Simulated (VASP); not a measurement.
## Ge2Sb2Te5: single point with PBE

Crystal: Ge2Sb2Te5.

```
Ge Sb Te
1.0
    -4.26383    0.00000    0.00000
    -2.13191   -3.69258    0.00000
     0.00000    0.00000   19.06574
Ge Sb Te
2 2 5
Direct
  0.00000 0.00000 0.78844
  0.00000 0.00000 0.15911
  0.33333 0.33333 0.58015
  0.66667 0.66667 0.36740
  0.00000 0.00000 0.47377
  0.33333 0.33333 0.27580
  0.66667 0.66667 0.67175
  0.33333 0.33333 0.86265
  0.66667 0.66667 0.08490
```

This cell differs from its parent crystal: the distance across one plane changed.

```json
{"Program": "VASP 6.6.1", "Task": "single point", "Functional": "PBE", "Potentials or basis": "VASP PAW PBE potentials, release 64 (Ge_d, Sb, Te)", "Cutoff": "520 eV", "k mesh": "11 × 11 × 3", "Occupations": "gaussian, width 0.15 eV", "Spin": "no spin polarisation", "Dipole correction": "no", "Further INCAR settings": "ALGO = Normal; EDIFF = 1e-06; NBANDS = 44"}
```

| Quantity | Value |
| --- | --- |
| Pressure | -0.1 GPa |
| Largest force | 0.020 eV/Å |
| Band gap on the k mesh | 0.07 eV (least direct gap 0.21 eV) |

Forces in eV/Å, atoms in the order of the input:
```
Ge   0.000  0.000  0.011
Ge   0.000  0.000 -0.011
Sb   0.000  0.000 -0.019
Sb   0.000  0.000  0.019
Te   0.000  0.000  0.000
Te   0.000  0.000 -0.020
Te   0.000  0.000  0.020
Te   0.000  0.000  0.008
Te   0.000  0.000 -0.008
```

Stress tensor (GPa, compression positive):
```
-0.21  0.00  0.00
 0.00 -0.21  0.00
 0.00  0.00  0.03
```

Levels at points of the mesh, in eV from the valence-band top:
```tsv
k point	band 31	band 32	band 33	band 34	band 35	band 36	band 37	band 38
(0.00, 0.00, 0.00)	-1.20	-0.98	-0.87	-0.14	0.07	0.34	0.34	1.22
```

Run time: 5.3 min on 1 thread of AMD EPYC 9R45 96-Core Processor (Zen 5), on a shared host, peak memory 0.69 GiB.

Caveat: the cell differs from its parent crystal (the distance across one plane changed); the smearing spreads over this small gap; spin-orbit coupling is left out, which moves the levels of the heavy elements; this functional lacks dispersion, which binds layers or chains, so the pressure and a relaxed spacing across them are unreliable. A k mesh can miss the band edges.
